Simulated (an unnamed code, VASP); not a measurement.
## Two plane-wave programs on Mg2Sn

```
Sn Mg
1.0
     0.00000    3.35621    3.35621
     3.35621    0.00000    3.35621
     3.35621    3.35621    0.00000
Sn Mg
1 2
Direct
  0.00000 0.00000 0.00000
  0.25000 0.25000 0.25000
  0.75000 0.75000 0.75000
```

Alike in both runs: functional PBE; dispersion D3(BJ); k mesh 12 × 12 × 12; occupations gaussian, width 0.1 eV; no spin polarisation.

The unnamed code relaxed the structure, and its values are those at the end. VASP's run is a single point on that final structure, the one shown.

```csv
,VASP,unnamed code
version,VASP 6.6.1,unnamed code
potentials or method,"VASP PAW PBE potentials, release 64 (Sn_d, Mg)","scalar-relativistic, plane waves, PAW"
plane-wave cutoff (eV),600,420
valence electrons in the cell,18,34
```

```tsv
	VASP	unnamed code	unnamed code less VASP
gap on the k mesh at the Fermi level (eV)	none	none	-
pressure (GPa)	0.0	0.0	+0.04
```

A gap of «none» marks a metal or a gap that the smearing closes. VASP's potentials hold 18 valence electrons a cell and the unnamed code's 34, so a difference there can come from the potentials and not from the codes.

Run times:

- unnamed code: 9.1 s of wall time on 4 threads of an Arm Neoverse V1, started by `dft run input.yaml --threads 4 --pin off --max-ram 12288MiB --backend cpu --events-out ev --progress --plain --runs-dir out`.

Each run was timed once on a shared host, so it is rough. The unnamed code's time covers its whole relaxation, of 4 steps. The unnamed code was a development build.
